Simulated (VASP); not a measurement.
A run of VASP 6.6.1 is set up as follows.

INCAR

```
SYSTEM = NbC
PREC = Accurate ; ENCUT = 600
EDIFF = 1E-8 ; ISMEAR = 1
SIGMA = 0.05 ; LREAL = .False.
LASPH = .True. ; NELM = 120
ALGO = Normal ; ISIF = 2
LWAVE = .False. ; LCHARG = .False.
GGA = PS ; NBANDS = 16
IBRION = 8 ; NSW = 1
GGA_COMPAT = .False.
```

KPOINTS

```
regular mesh
0
Gamma
  9 9 9
  0 0 0
```

Contents of POSCAR:

```
NbC
1.0
    0.0000000000      2.2345500000      2.2345500000
    2.2345500000      0.0000000000      2.2345500000
    2.2345500000      2.2345500000      0.0000000000
Nb C
1 1
Direct
    0.0000000000      0.0000000000      0.0000000000
    0.5000000000      0.5000000000      0.5000000000
```

Potentials or basis: VASP PAW PBE potentials, release 64 (Nb_sv, C).

Launch:

```bash
$ cat potpaw_PBE.64/Nb_sv/POTCAR potpaw_PBE.64/C/POTCAR > POTCAR
$ mpirun -np 1 vasp_std > vasp.out
```

Question: Predict the highest phonon frequency at Γ.

Answer: 520 cm⁻¹.

Phonon frequencies in cm⁻¹ (negative: imaginary):
```
              q point        frequencies
(0.000, 0.000, 0.000)  0 0 0 520 520 520
```

Caveat: the cell stands under pressure or tension, which shifts response properties.

Run time: the PBEsol phonon run behind this needed 5.1 min (wall time) on one MPI rank of Intel Xeon 8259CL. The host was shared with other jobs, which can slow a run.
